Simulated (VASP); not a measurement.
# SnSe2 (P6_3mc) in VASP: single point with PBE+D3(BJ)

Aim: the single point of SnSe2 with PBE+D3(BJ).

Program: VASP 6.6.1. These are calculated values, not measurements. Logs are shortened: lines on timing, memory, paths and dates and some standing lists are left out, and cuts for length are marked.

## 1. The cell of the first run

The structure is hexagonal, space group P6_3mc (No. 186). The conventional cell has a = 3.837 Å, b = 3.837 Å, c = 12.007 Å, α = 90.00°, β = 90.00°, γ = 120.00°. Se (site symmetry 3m) has 3 Sn at 2.73 Å and 3 Se at 3.58 Å within 3.6 Å. Se (site symmetry 3m) has 3 Sn at 2.73 Å and 3 Se at 3.58 Å within 3.6 Å. Within 3.6 Å of Sn (site symmetry 3m) lie 6 Se at 2.73 Å.

## 2. Single point, PBE+D3(BJ)

The input, INCAR:

```
  PREC = Accurate
  ENCUT = 500
  EDIFF = 1E-6
  ISMEAR = 0
  SIGMA = 0.01
  LREAL = False
  LASPH = True
  NELM = 120
  ALGO = Normal
  ISIF = 2
  LWAVE = False
  LCHARG = False
  GGA = PE
  IVDW = 12
  NBANDS = 35
  GGA_COMPAT = False
```

The input, KPOINTS:

```
regular mesh
0
Gamma
  12 12 4
```

The input, POSCAR:

```
SnSe2
1.0
    3.8373076451      0.0000000000      0.0000000000
   -1.9186538225      3.3232059028      0.0000000000
    0.0000000000      0.0000000000     12.0074269214
Se Sn
4 2
Direct
    0.0000000000      0.0000000000      0.1170506834
    0.3333333333      0.6666666667      0.3831737663
    0.6666666667      0.3333333333      0.6170506834
    0.3333333333      0.6666666667      0.8831737663
    0.6666666667      0.3333333333      0.2497755503
    0.0000000000      0.0000000000      0.7497755503
```

Potentials or basis: VASP PAW PBE potentials, release 64 (Se, Sn_d).

Run with:

```bash
> cat potpaw_PBE.64/Se/POTCAR potpaw_PBE.64/Sn_d/POTCAR > POTCAR
> mpirun -np 1 vasp_std > vasp.out
```

OUTCAR:

```text
PREC = Accurate
   ENCUT = 500
   EDIFF = 1E-6
   ISMEAR = 0
   LREAL = False
   LASPH = True
   NELM = 120
   ISIF = 2
   GGA = PE
   IVDW = 12
 IVDW          = 12

 ion  position               nearest neighbor table
   1  0.000  0.000  0.117-   5 2.73   5 2.73   5 2.73
   2  0.333  0.667  0.383-   5 2.73   5 2.73   5 2.73
   3  0.667  0.333  0.617-   6 2.73   6 2.73   6 2.73
   4  0.333  0.667  0.883-   6 2.73   6 2.73   6 2.73
   5  0.667  0.333  0.250-   1 2.73   1 2.73   1 2.73   2 2.73   2 2.73   2 2.73
   6  0.000  0.000  0.750-   3 2.73   3 2.73   3 2.73   4 2.73   4 2.73   4 2.73

  LATTYP: Found a hexagonal cell.
 ALAT       =     3.8373076451
 C/A-ratio  =     3.1291280324

  Lattice vectors:

 A1 = (   3.8373076451,   0.0000000000,   0.0000000000)
 A2 = (  -1.9186538225,   3.3232059028,   0.0000000000)
 A3 = (   0.0000000000,   0.0000000000,  12.0074269214)

Analysis of symmetry for initial positions (statically):
=====================================================================
 Subroutine PRICEL returns:
 Original cell was already a primitive cell.

 Routine SETGRP: Setting up the symmetry group for a
 hexagonal supercell.

 Subroutine GETGRP returns: Found 12 space group operations
 (whereof  6 operations were pure point group operations)
 out of a pool of 24 trial point group operations.

The static configuration has the point symmetry C_3v.
 The point group associated with its full space group is C_6v.

Analysis of symmetry for dynamics (positions and initial velocities):
=====================================================================
 Subroutine PRICEL returns:
 Original cell was already a primitive cell.

 Routine SETGRP: Setting up the symmetry group for a
 hexagonal supercell.

 Subroutine GETGRP returns: Found 12 space group operations
 (whereof  6 operations were pure point group operations)
 out of a pool of 24 trial point group operations.

The dynamic configuration has the point symmetry C_3v.
 The point group associated with its full space group is C_6v.

 Subroutine INISYM returns: Found 12 space group operations
 (whereof  6 operations are pure point group operations),
 and found     1 'primitive' translations

----------------------------------------------------------------------------------------

                                     Primitive cell

  volume of cell :     153.1207

  direct lattice vectors                    reciprocal lattice vectors
     3.837307645  0.000000000  0.000000000     0.260599382  0.150457123  0.000000000
    -1.918653823  3.323205903  0.000000000     0.000000000  0.300914246  0.000000000
     0.000000000  0.000000000 12.007426921     0.000000000  0.000000000  0.083281789

  length of vectors
     3.837307645  3.837307645 12.007426921     0.300914246  0.300914246  0.083281789

  position of ions in fractional coordinates (direct lattice)
     0.000000000  0.000000000  0.117050683
     0.333333333  0.666666667  0.383173766
     0.666666667  0.333333333  0.617050683
     0.333333333  0.666666667  0.883173766
     0.666666667  0.333333333  0.249775550
     0.000000000  0.000000000  0.749775550

  ion indices of the primitive-cell ions
   primitive index   ion index
                 1           1
                 2           2
                 3           3
                 4           4
                 5           5
                 6           6

----------------------------------------------------------------------------------------

 KPOINTS: regular mesh

Automatic generation of k-mesh.
 Grid dimensions read from file:
 generate k-points for:   12   12    4

 Generating k-lattice:

  Cartesian coordinates                     Fractional coordinates (reciprocal lattice)
     0.021716615  0.012538094  0.000000000     0.083333333  0.000000000  0.000000000
     0.000000000  0.025076187  0.000000000     0.000000000  0.083333333  0.000000000
     0.000000000  0.000000000  0.020820447     0.000000000  0.000000000  0.250000000

  Length of vectors
     0.025076187  0.025076187  0.020820447

  Shift w.r.t. Gamma in fractional coordinates (k-lattice)
     0.000000000  0.000000000  0.000000000

 Subroutine IBZKPT returns following result:
 ===========================================

 Found     57 irreducible k-points:

 Following reciprocal coordinates:
            Coordinates               Weight
  0.000000  0.000000  0.000000      1.000000
  0.083333 -0.000000  0.000000      6.000000
  0.166667 -0.000000  0.000000      6.000000
  0.250000 -0.000000  0.000000      6.000000
  0.333333 -0.000000  0.000000      6.000000
  0.416667 -0.000000  0.000000      6.000000
[... 16 lines left out ...]
  0.250000 -0.000000  0.250000     12.000000
  0.333333 -0.000000  0.250000     12.000000
 [... further k-points ...]
   k-points           NKPTS =     57   k-points in BZ     NKDIM =     57   number of bands    NBANDS=     35
   number of dos      NEDOS =    301   number of ions     NIONS =      6
   total plane-waves  NPLWV =  70560
   dimension x,y,z NGX =    28 NGY =   28 NGZ =   90
   dimension x,y,z NGXF=    56 NGYF=   56 NGZF=  180
   ions per type =               4   2
   NGX,Y,Z   is equivalent  to a cutoff of  12.13, 12.13, 12.46 a.u.
   NGXF,Y,Z  is equivalent  to a cutoff of  24.26, 24.26, 24.92 a.u.
 SYSTEM =  unknown system
   PREC   = accura    normal or accurate (medium, high low for compatibility)
   ISTART =      0    job   : 0-new  1-cont  2-samecut
   ICHARG =      2    charge: 1-file 2-atom 10-const
   ISPIN  =      1    spin polarized calculation?
   LNONCOLLINEAR =      F non collinear calculations
   LSORBIT =      F    spin-orbit coupling
   LASPH  =      T    aspherical Exc in radial PAW
   ENCUT  =  500.0 eV  36.75 Ry    6.06 a.u.   7.00  7.00 21.89*2*pi/ulx,y,z
   NELM   =    120;   NELMIN=  2; NELMDL= -5     # of ELM steps
   EDIFF  = 0.1E-05   stopping-criterion for ELM
   LREAL  =      F    real-space projection
   EDIFFG = 0.1E-04   stopping-criterion for IOM
   NSW    =      0    number of steps for IOM
   IBRION =     -1    ionic relax: 0-MD 1-quasi-New 2-CG
   NFREE  =      0    steps in history (QN), initial steepest desc. (CG)
   ISIF   =      2    stress and relaxation
   ISYM   =      2    0-nonsym 1-usesym 2-fastsym
   POTIM  = 0.5000    time-step for ionic-motion
   TEBEG  =    0.0;   TEEND  =   0.0 temperature during run
   PSTRESS=    0.0 pullay stress
   NELECT =      52.0000    total number of electrons
   NUPDOWN=      -1.0000    fix difference up-down
   EMIN   =  10.00;   EMAX   =-10.00  energy-range for DOS
   EFERMI =   0.00;   METHOD = LEGACY
   ISMEAR =     0;   SIGMA  =   0.01  broadening in eV -4-tet -1-fermi 0-gaus
   EFERMI_NEDOS =   21; number of points for ismear=-14 and -15
   IALGO  =     38    algorithm
   IMIX   =      4    mixing-type and parameters
     AMIX     =   0.40;   BMIX     =  1.00
     AMIX_MAG =   1.60;   BMIX_MAG =  1.00
  volume/ion in A,a.u.               =      25.52       172.22
  Fermi-wavevector in a.u.,A,eV,Ry     =   1.142172  2.158391 17.749560  1.304556
  Thomas-Fermi vector in A             =   2.278870
   LORBIT       =      0    0 simple, 1 ext, 2 COOP (PROOUT), +10 PAW based schemes
   GGA     = PE    functional components
   LHFCALC =     F    Hartree Fock is set to
   AEXX    =    0.0000 exact exchange contribution
   IVDW    =    12    specifies the selected vdW correction
   LEPSILON=     F    determine dielectric tensor
   LRPA    =     F    only Hartree local field effects (RPA)
 non-spin polarized calculation
 Gauss-broadening in eV      SIGMA  =   0.01
  energy-cutoff  :      500.00
  volume of cell :      153.12
 maximum number of plane-waves:      3918
 NGX is ok and might be reduce to    28

 number of electron      52.0000007 magnetization

 Free energy of the ion-electron system (eV)
  ---------------------------------------------------
  ext. energy  EPLUGINS =         0.00000000
  ---------------------------------------------------
  free energy    TOTEN  =       -23.61029037 eV

  energy without entropy =      -23.61029037  energy(sigma->0) =      -23.61029037

 E-fermi :   4.5052     XC(G=0):  -9.5778

 val. band max:        4.4418367581   @ k =   0.0833   0.0833   0.0000
 cond. band min:       4.6046826403   @ k =   0.5000  -0.0000   0.0000
 fundamental gap:      0.1628458822
 Fermi energy:         4.5051741204

 k-point     1 :       0.0000    0.0000    0.0000
  band No.  band energies     occupation
      1     -16.9484      2.00000
      2     -16.9484      2.00000
      3     -16.9484      2.00000
      4     -16.9484      2.00000
      5     -16.9139      2.00000
      6     -16.9137      2.00000
[... 27 lines left out ...]
     34       8.8326      0.00000
     35      11.6927      0.00000

 k-point     2 :       0.0833   -0.0000    0.0000
  band No.  band energies     occupation
      1     -16.9509      2.00000
      2     -16.9509      2.00000
      3     -16.9459      2.00000
      4     -16.9459      2.00000
      5     -16.9121      2.00000
      6     -16.9119      2.00000
[... 27 lines left out ...]
     34       9.0010      0.00000
     35      11.6332      0.00000

 k-point     3 :       0.1667   -0.0000    0.0000
  band No.  band energies     occupation
      1     -16.9586      2.00000
      2     -16.9586      2.00000
      3     -16.9396      2.00000
      4     -16.9396      2.00000
      5     -16.9104      2.00000
      6     -16.9103      2.00000
[... 27 lines left out ...]
     34       9.5831      0.00000
     35      10.9830      0.00000

 k-point     4 :       0.2500   -0.0000    0.0000
  band No.  band energies     occupation
      1     -16.9704      2.00000
      2     -16.9703      2.00000
      3     -16.9329      2.00000
      4     -16.9329      2.00000
      5     -16.9155      2.00000
      6     -16.9154      2.00000
[... 27 lines left out ...]
     34      10.1205      0.00000
     35      10.4249      0.00000

 k-point     5 :       0.3333   -0.0000    0.0000
  band No.  band energies     occupation
      1     -16.9829      2.00000
      2     -16.9827      2.00000
      3     -16.9289      2.00000
      4     -16.9289      2.00000
      5     -16.9204      2.00000
      6     -16.9203      2.00000
[... 638 lines left out ...]
 k-point    22 :       0.1667   -0.0000    0.2500
  band No.  band energies     occupation
      1     -16.9586      2.00000
      2     -16.9586      2.00000
      3     -16.9396      2.00000
      4     -16.9396      2.00000
      5     -16.9104      2.00000
      6     -16.9103      2.00000
[... 27 lines left out ...]
     34       9.4705      0.00000
     35      11.1096      0.00000

 k-point    23 :       0.2500   -0.0000    0.2500
  band No.  band energies     occupation
      1     -16.9704      2.00000
      2     -16.9703      2.00000
      3     -16.9329      2.00000
      4     -16.9329      2.00000
      5     -16.9154      2.00000
      6     -16.9154      2.00000
[... 27 lines left out ...]
     34      10.0241      0.00000
     35      10.5277      0.00000

 k-point    24 :       0.3333   -0.0000    0.2500
  band No.  band energies     occupation
      1     -16.9828      2.00000
      2     -16.9827      2.00000
      3     -16.9289      2.00000
      4     -16.9289      2.00000
      5     -16.9203      2.00000
      6     -16.9203      2.00000
[... 27 lines left out ...]
     34      10.0724      0.00000
     35      10.4444      0.00000

 [... further k-points ...]

------------------------ aborting loop because EDIFF is reached ----------------------------------------

 Edisp (eV)   -2.18691

 E8    (eV) :    -0.9568

  FORCE on cell =-STRESS in cart. coord.  units (eV):
  Direction    XX          YY          ZZ          XY          YZ          ZX
  --------------------------------------------------------------------------------------
  -------------------------------------------------------------------------------------
  Total       0.05356     0.05356     0.06528     0.00000     0.00000     0.00000
  in kB       0.56041     0.56041     0.68306     0.00000     0.00000     0.00000
  external pressure =        0.60 kB  Pullay stress =        0.00 kB

 VOLUME and BASIS-vectors are now :
 -----------------------------------------------------------------------------
  energy-cutoff  :      500.00
  volume of cell :      153.12
      direct lattice vectors                 reciprocal lattice vectors
     3.837307645  0.000000000  0.000000000     0.260599382  0.150457123  0.000000000
    -1.918653823  3.323205903  0.000000000     0.000000000  0.300914246  0.000000000
     0.000000000  0.000000000 12.007426921     0.000000000  0.000000000  0.083281789

 POSITION                                       TOTAL-FORCE (eV/Angst)
 -----------------------------------------------------------------------------------
      0.00000      0.00000      1.40548         0.000000      0.000000     -0.013802
     -0.00000      2.21547      4.60093         0.000000      0.000000      0.013747
      1.91865      1.10774      7.40919        -0.000000     -0.000000     -0.013802
     -0.00000      2.21547     10.60464         0.000000      0.000000      0.013747
      1.91865      1.10774      2.99916        -0.000000      0.000000      0.000054
      0.00000      0.00000      9.00288         0.000000      0.000000      0.000054
 -----------------------------------------------------------------------------------
    total drift:                               -0.000000     -0.000000      0.000188

  FREE ENERGIE OF THE ION-ELECTRON SYSTEM (eV)
  ---------------------------------------------------
  free  energy   TOTEN  =       -25.7972013305 eV

  energy  without entropy=      -25.7972013305  energy(sigma->0) =      -25.79720133
```

Wall time 4.4 min (1 thread of Oxide Virtual Turin-like, shared host); peak memory 0.37 GiB.

Results:

```
Free energy                : -25.7972 eV
Pressure                   : 0.1 GPa
Largest force              : 0.014 eV/Å
Band gap on the k mesh     : 0.16 eV (least direct gap 0.53 eV)
Dispersion energy per atom : -0.364 eV
```

Forces on the atoms (eV/Å):
```
Se   0.000  0.000 -0.014
Se   0.000  0.000  0.014
Se   0.000  0.000 -0.014
Se   0.000  0.000  0.014
Sn   0.000  0.000  0.000
Sn   0.000  0.000  0.000
```

Levels at points of the mesh, in eV from the valence-band top:
```csv
k point,band 22,band 23,band 24,band 25,band 26,band 27,band 28,band 29,band 30,band 31
"(0.00, 0.00, 0.00)",-0.55,-0.55,-0.28,-0.28,-0.15,0.69,2.45,2.84,2.91,4.20
"(0.50, 0.00, 0.00)",-2.36,-1.25,-0.99,-0.56,-0.37,0.16,0.78,3.54,4.09,4.86
"(0.00, 0.00, 0.50)",-0.83,-0.38,-0.38,-0.38,-0.38,1.77,1.77,2.91,2.91,4.29
"(0.50, 0.00, 0.50)",-2.53,-1.33,-1.33,-0.67,-0.67,0.78,0.78,3.64,3.64,5.08
```

Caveat: semilocal functionals underestimate gaps, and a narrow one can read as zero; spin-orbit coupling is left out, which moves the levels of the heavy elements. A k mesh can miss the band edges.
